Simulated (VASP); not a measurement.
# CF4 in VASP: single point with LDA

Aim: the single point of CF4 with LDA.

All numbers are computed with VASP 6.6.1; they aren't measurements. Logs are shortened: lines on timing, memory, paths and dates and some standing lists are left out, and cuts for length are marked.

## Step 1: The cell of the first run

The cell holds a disordered packing, 40 atoms: a = 9.286 Å, b = 9.286 Å, c = 9.286 Å, α = 90.00°, β = 90.00°, γ = 90.00°.

## Step 2: Single point, LDA

File INCAR:

```
ALGO = Normal ; EDIFF = 1E-6
ENCUT = 1010 ; GGA_COMPAT = False
ISIF = 2 ; ISMEAR = -1
LASPH = True ; LCHARG = True
LELF = True ; LREAL = Auto
LVHAR = True ; LWAVE = False
NBANDS = 154 ; NELM = 120
PREC = Accurate ; SIGMA = 0.02
```

File KPOINTS:

```
k-points
0
Gamma
  1 1 1
```

File POSCAR:

```
CF4
1.0
    9.2862710000      0.0000000000      0.0000000000
    0.0000000000      9.2862710000      0.0000000000
    0.0000000000      0.0000000000      9.2862710000
C F
8 32
Direct
    0.3721299971      0.9007921479      0.6034499747
    0.4751745884      0.5429628319      0.3427209910
    0.5621955250      0.1908085603      0.9311810952
    0.9127991203      0.9393221456      0.5344664182
    0.9589640449      0.6763102218      0.9808781157
    0.1655777653      0.3580016133      0.7315530637
    0.9654144274      0.4077632453      0.3165856349
    0.4914674577      0.6120756114      0.8863730124
    0.2843337223      0.9304272942      0.4902075332
    0.3378535905      0.7801839942      0.6567113969
    0.5108939853      0.9135098470      0.5704765670
    0.3504420666      1.0026198891      0.7015410168
    0.5553251677      0.6626018129      0.3664872584
    0.3951101578      0.5743747948      0.2288755088
    0.5620232276      0.4301942082      0.3183947572
    0.4051680163      0.5156967743      0.4663874229
    0.6512194184      0.2762680521      1.0095979323
    0.6290253644      0.0691450853      0.8926510975
    0.4506114456      0.1633378996      1.0133669371
    0.5242254937      0.2768495557      0.8240982844
    0.8904435376      0.9640145113      0.6796377146
    1.0279906757      1.0037075162      0.4989085501
    0.9142851851      0.7997612820      0.5290282827
    0.8084084559      0.9867362260      0.4566095476
    1.0106209478      0.7583668407      0.8718892653
    0.9833333531      0.7497519726      1.0990633377
    0.8156341765      0.6673507590      0.9645314034
    1.0115147404      0.5475179434      0.9773675569
    0.0752616416      0.2445761060      0.7195353226
    0.1010093287      0.4821741687      0.6920000504
    0.2064553145      0.3630628484      0.8718138853
    0.2844629454      0.3484391097      0.6607711535
    0.8899697198      0.5082126076      0.4034342741
    0.8794165064      0.3488913903      0.2276909644
    1.0666175906      0.4897229469      0.2638518734
    0.9948234334      0.3064739334      0.4087647238
    0.5548621185      0.5698412204      0.7601221201
    0.5422736425      0.7417078395      0.9165573566
    0.3494405882      0.6144554687      0.8668603361
    0.5224163714      0.5230301808      0.9925512620
```

Potentials or basis: VASP PAW LDA potentials, release 64 (C_h, F_h).

Launch:

```
$ cat potpaw_LDA.64/C_h/POTCAR potpaw_LDA.64/F_h/POTCAR > POTCAR
$ mpirun -np 1 vasp_gam > vasp.out
```

OUTCAR:

```text
EDIFF = 1E-6
   ENCUT = 1010
   ISIF = 2
   ISMEAR = -1
   LASPH = True
   LREAL = Auto
   NELM = 120
   PREC = Accurate

 ion  position               nearest neighbor table
   1  0.372  0.901  0.603-  10 1.27  12 1.33  11 1.33   9 1.36
   2  0.475  0.543  0.343-  14 1.32  15 1.34  16 1.34  13 1.36
   3  0.562  0.191  0.931-  19 1.31  20 1.32  18 1.34  17 1.36
   4  0.913  0.939  0.534-  22 1.27  24 1.29  23 1.30  21 1.38
   5  0.959  0.676  0.981-  28 1.29  26 1.31  27 1.34  25 1.35
   6  0.166  0.358  0.732-  32 1.29  30 1.35  29 1.35  31 1.36
   7  0.965  0.408  0.317-  34 1.27  36 1.30  35 1.30  33 1.42
   8  0.491  0.612  0.886-  40 1.32  38 1.32  39 1.33  37 1.37
   9  0.284  0.930  0.490-   1 1.36
  10  0.338  0.780  0.657-   1 1.27
  11  0.511  0.914  0.570-   1 1.33
  12  0.350  0.003  0.702-   1 1.33
  13  0.555  0.663  0.366-   2 1.36
  14  0.395  0.574  0.229-   2 1.32
[... 24 lines left out ...]
  39  0.349  0.614  0.867-   8 1.33
  40  0.522  0.523  0.993-   8 1.32

  LATTYP: Found a simple cubic cell.
 ALAT       =     9.2862710000

  Lattice vectors:

 A1 = (   9.2862710000,   0.0000000000,   0.0000000000)
 A2 = (   0.0000000000,   9.2862710000,   0.0000000000)
 A3 = (   0.0000000000,   0.0000000000,   9.2862710000)

Analysis of symmetry for initial positions (statically):
=====================================================================
 Subroutine PRICEL returns:
 Original cell was already a primitive cell.

 Routine SETGRP: Setting up the symmetry group for a
 simple cubic supercell.

 Subroutine GETGRP returns: Found  1 space group operations
 (whereof  1 operations were pure point group operations)
 out of a pool of 48 trial point group operations.

The static configuration has the point symmetry C_1 .

Analysis of symmetry for dynamics (positions and initial velocities):
=====================================================================
 Subroutine PRICEL returns:
 Original cell was already a primitive cell.

 Routine SETGRP: Setting up the symmetry group for a
 simple cubic supercell.

 Subroutine GETGRP returns: Found  1 space group operations
 (whereof  1 operations were pure point group operations)
 out of a pool of 48 trial point group operations.

The dynamic configuration has the point symmetry C_1 .

 Subroutine INISYM returns: Found  1 space group operations
 (whereof  1 operations are pure point group operations),
 and found     1 'primitive' translations

----------------------------------------------------------------------------------------

                                     Primitive cell

  volume of cell :     800.8000

  direct lattice vectors                    reciprocal lattice vectors
     9.286271000  0.000000000  0.000000000     0.107685852  0.000000000  0.000000000
     0.000000000  9.286271000  0.000000000     0.000000000  0.107685852  0.000000000
     0.000000000  0.000000000  9.286271000     0.000000000  0.000000000  0.107685852

  length of vectors
     9.286271000  9.286271000  9.286271000     0.107685852  0.107685852  0.107685852

  position of ions in fractional coordinates (direct lattice)
     0.372129997  0.900792148  0.603449975
     0.475174588  0.542962832  0.342720991
     0.562195525  0.190808560  0.931181095
     0.912799120  0.939322146  0.534466418
     0.958964045  0.676310222  0.980878116
     0.165577765  0.358001613  0.731553064
[... 32 lines left out ...]
     0.349440588  0.614455469  0.866860336
     0.522416371  0.523030181  0.992551262

  ion indices of the primitive-cell ions
   primitive index   ion index
                 1           1
                 2           2
                 3           3
                 4           4
                 5           5
                 6           6
[... 32 lines left out ...]
                39          39
                40          40

----------------------------------------------------------------------------------------

 KPOINTS: k-points

Automatic generation of k-mesh.
 Grid dimensions read from file:
 generate k-points for:    1    1    1

 Generating k-lattice:

  Cartesian coordinates                     Fractional coordinates (reciprocal lattice)
     0.107685852  0.000000000  0.000000000     1.000000000  0.000000000  0.000000000
     0.000000000  0.107685852  0.000000000     0.000000000  1.000000000  0.000000000
     0.000000000  0.000000000  0.107685852     0.000000000  0.000000000  1.000000000

  Length of vectors
     0.107685852  0.107685852  0.107685852

  Shift w.r.t. Gamma in fractional coordinates (k-lattice)
     0.000000000  0.000000000  0.000000000

 Subroutine IBZKPT returns following result:
 ===========================================

 Found      1 irreducible k-points:

 Following reciprocal coordinates:
            Coordinates               Weight
  0.000000  0.000000  0.000000      1.000000
   k-points           NKPTS =      1   k-points in BZ     NKDIM =      1   number of bands    NBANDS=    154
   number of dos      NEDOS =    301   number of ions     NIONS =     40
   total plane-waves  NPLWV = 884736
   dimension x,y,z NGX =    96 NGY =   96 NGZ =   96
   dimension x,y,z NGXF=   192 NGYF=  192 NGZF=  192
   ions per type =               8  32
   NGX,Y,Z   is equivalent  to a cutoff of  17.19, 17.19, 17.19 a.u.
   NGXF,Y,Z  is equivalent  to a cutoff of  34.37, 34.37, 34.37 a.u.
 SYSTEM =  unknown system
   PREC   = accura    normal or accurate (medium, high low for compatibility)
   ISTART =      0    job   : 0-new  1-cont  2-samecut
   ICHARG =      2    charge: 1-file 2-atom 10-const
   ISPIN  =      1    spin polarized calculation?
   LNONCOLLINEAR =      F non collinear calculations
   LSORBIT =      F    spin-orbit coupling
   LASPH  =      T    aspherical Exc in radial PAW
   ENCUT  = 1010.0 eV  74.23 Ry    8.62 a.u.  24.06 24.06 24.06*2*pi/ulx,y,z
   NELM   =    120;   NELMIN=  2; NELMDL= -5     # of ELM steps
   EDIFF  = 0.1E-05   stopping-criterion for ELM
   LREAL  =      T    real-space projection
   EDIFFG = 0.1E-04   stopping-criterion for IOM
   NSW    =      0    number of steps for IOM
   IBRION =     -1    ionic relax: 0-MD 1-quasi-New 2-CG
   NFREE  =      0    steps in history (QN), initial steepest desc. (CG)
   ISIF   =      2    stress and relaxation
   ISYM   =      2    0-nonsym 1-usesym 2-fastsym
   POTIM  = 0.5000    time-step for ionic-motion
   TEBEG  =    0.0;   TEEND  =   0.0 temperature during run
   PSTRESS=    0.0 pullay stress
   NELECT =     256.0000    total number of electrons
   NUPDOWN=      -1.0000    fix difference up-down
   EMIN   =  10.00;   EMAX   =-10.00  energy-range for DOS
   EFERMI =   0.00;   METHOD = LEGACY
   ISMEAR =    -1;   SIGMA  =   0.02  broadening in eV -4-tet -1-fermi 0-gaus
   EFERMI_NEDOS =   21; number of points for ismear=-14 and -15
   IALGO  =     38    algorithm
   IMIX   =      4    mixing-type and parameters
     AMIX     =   0.40;   BMIX     =  1.00
     AMIX_MAG =   1.60;   BMIX_MAG =  1.00
  volume/ion in A,a.u.               =      20.02       135.10
  Fermi-wavevector in a.u.,A,eV,Ry     =   1.119387  2.115334 17.048461  1.253027
  Thomas-Fermi vector in A             =   2.256025
   LORBIT       =      0    0 simple, 1 ext, 2 COOP (PROOUT), +10 PAW based schemes
   GGA     = CA    functional components
   LHFCALC =     F    Hartree Fock is set to
   AEXX    =    0.0000 exact exchange contribution
   IVDW    =     0    specifies the selected vdW correction
   LEPSILON=     F    determine dielectric tensor
   LRPA    =     F    only Hartree local field effects (RPA)
 non-spin polarized calculation
  energy-cutoff  :     1010.00
  volume of cell :      800.80
 maximum number of plane-waves:     29135
   NGX = 49   NGY = 49   NGZ = 49

 number of electron     256.0000008 magnetization

 Free energy of the ion-electron system (eV)
  ---------------------------------------------------
  ext. energy  EPLUGINS =         0.00000000
  ---------------------------------------------------
  free energy    TOTEN  =      -228.60391191 eV

  energy without entropy =     -228.60391191  energy(sigma->0) =     -228.60391191

 E-fermi :  -5.3737     XC(G=0):  -6.4692

 val. band max:       -5.9359617395   @ k =   0.0000   0.0000   0.0000
 cond. band min:       2.2886805092   @ k =   0.0000   0.0000   0.0000
 fundamental gap:      8.2246422487
 Fermi energy:        -5.3737165230

 k-point     1 :       0.0000    0.0000    0.0000
  band No.  band energies     occupation
      1     -31.3034      2.00000
      2     -31.2200      2.00000
      3     -31.1920      2.00000
      4     -30.9556      2.00000
      5     -30.7928      2.00000
      6     -30.7454      2.00000
[... 132 lines left out ...]
    139       5.2942      0.00000
    140       5.3251      0.00000
 [bands above 140 left out]

------------------------ aborting loop because EDIFF is reached ----------------------------------------

  FORCE on cell =-STRESS in cart. coord.  units (eV):
  Direction    XX          YY          ZZ          XY          YZ          ZX
  --------------------------------------------------------------------------------------
  -------------------------------------------------------------------------------------
  Total        0.7138825     -6.1271369     -3.3175449     -2.2900982      0.8461534      0.4296229
  in kB        1.4282798    -12.2586912     -6.6374817     -4.5818474      1.6929169      0.8595555
  external PRESSURE =      -5.8226310 kB  Pullay stress =       0.0000000 kB

 VOLUME and BASIS-vectors are now :
 -----------------------------------------------------------------------------
  energy-cutoff  :     1010.00
  volume of cell :      800.80
      direct lattice vectors                 reciprocal lattice vectors
     9.286271000  0.000000000  0.000000000     0.107685852  0.000000000  0.000000000
     0.000000000  9.286271000  0.000000000     0.000000000  0.107685852  0.000000000
     0.000000000  0.000000000  9.286271000     0.000000000  0.000000000  0.107685852

 POSITION                                       TOTAL-FORCE (eV/Angst)
 -----------------------------------------------------------------------------------
      3.45570      8.36500      5.60380        -0.043578      2.977916     -0.696131
      4.41260      5.04210      3.18260         1.599750      0.814307      0.895471
      5.22070      1.77190      8.64720         1.015677      1.488157      1.065529
      8.47650      8.72280      4.96320        -1.386404     -0.486140      3.250063
      8.90520      6.28040      9.10870        -1.398380      2.021081     -1.415029
      1.53760      3.32450      6.79340        -0.662143      0.489586      1.842085
[... 32 lines left out ...]
      3.24500      5.70600      8.04990         0.607428      0.090933      0.239602
      4.85130      4.85700      9.21710         0.078753      0.144368     -0.517580
 -----------------------------------------------------------------------------------
    total drift:                                0.009124      0.004996     -0.004709

  FREE ENERGIE OF THE ION-ELECTRON SYSTEM (eV)
  ---------------------------------------------------
  free  energy   TOTEN  =      -228.6039119053 eV

  energy  without entropy=     -228.6039119053  energy(sigma->0) =     -228.60391191
```

Wall time 3.6 min (1 thread of AMD EPYC 9R45 (Zen 5), shared host); peak memory 0.97 GiB.

Results:

```yaml
Free_energy: -228.6039 eV
Pressure: -0.6 GPa
Largest_force: 5.090 eV/Å
Band_gap_on_the_k_mesh: 8.22 eV
```

Forces in eV/Å, atoms in the order of the input:
```
C   -0.044  2.978 -0.696
C    1.600  0.814  0.895
C    1.016  1.488  1.066
C   -1.386 -0.486  3.250
C   -1.398  2.021 -1.415
C   -0.662  0.490  1.842
C   -2.376  2.690  3.609
C    0.466 -0.129 -1.215
F    1.270 -0.430  0.518
F   -0.065 -2.050  0.322
F   -0.464 -0.815 -0.643
F   -0.471  0.403  0.390
F   -0.260 -0.890 -0.058
F   -0.317 -0.891  0.974
F   -0.779  0.838 -0.280
F   -0.303  0.200 -1.415
F    0.270 -1.147 -0.045
F   -0.745  1.244 -0.053
F   -0.267 -0.545 -0.282
F   -0.229 -1.198 -0.707
F   -0.186  0.695 -0.975
F    1.956  0.451 -0.694
F    0.789 -1.276 -0.975
F   -1.376  0.677 -0.583
F   -0.070 -0.972  0.423
F    0.456 -0.614  0.616
F    0.361 -0.127  0.008
F    0.657 -0.311  0.349
F    0.991  1.261 -0.529
F    0.053 -1.267  0.488
F   -0.823  0.183 -0.572
F    0.426 -0.804 -1.266
F    0.074 -0.808 -1.084
F   -0.718  0.134 -2.319
F    0.839 -1.327 -0.634
F    2.178 -0.679  0.486
F   -0.698  0.128  1.438
F   -0.450 -0.166  0.040
F    0.607  0.091  0.240
F    0.079  0.144 -0.518
```

Caveat: the k points lie up to 0.68 Å⁻¹ apart.
